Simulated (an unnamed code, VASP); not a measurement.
# Si4N: VASP beside the unnamed code

```
Si N
1.0
    -2.08485    2.77374    2.88168
     2.08485   -2.77374    2.88168
     2.08485    2.77374   -2.88168
Si N
4 1
Cartesian
  0.0000 0.0000 1.2821
  0.0000 0.0000 4.4813
  2.0849 0.0000 2.0832
  0.0000 2.7737 0.7985
  0.0000 0.0000 2.8817
```

Alike in both runs: task single point; functional PBE; k mesh 6 × 6 × 6; occupations gaussian, width 0.1 eV; no spin polarisation.

```csv
,VASP,unnamed code
version,VASP 6.6.1,unnamed code
potentials or method,"VASP PAW PBE potentials, release 64 (Si, N)","scalar-relativistic, plane waves, PAW"
plane-wave cutoff (eV),520,420
valence electrons in the cell,21,21
```

The unnamed code gave:

| Item | Value |
| --- | --- |
| gap on the k mesh at the Fermi level (eV) | none |
| rms of the force components (eV/Å) | 11.825 |

Task: Estimate VASP's values.

Result: gap on the k mesh at the Fermi level (eV): none; rms of the force components (eV/Å): 11.750.

Atom by atom the forces differ by 0.077 eV/Å (rms over components). A gap of «none» marks a metal or a gap that the smearing closes.

Time and hardware:

|  | VASP | unnamed code |
| --- | --- | --- |
| wall time | not given | 6.5 s |
| run on | 1 core | 1 thread |
| processor | Intel Xeon Platinum 8488C (Sapphire Rapids) | Arm Neoverse N1 |
| launch command | `mpirun -np 1 vasp_std > vasp.out` | `dft run input.yaml --threads 1 --pin off --max-ram 2560MiB --backend cpu --events-out ev --progress --plain --runs-dir out` |

Each run was timed once on a host shared with other jobs, which can slow it. A time includes anything else that the run computed. The unnamed code was a development build.
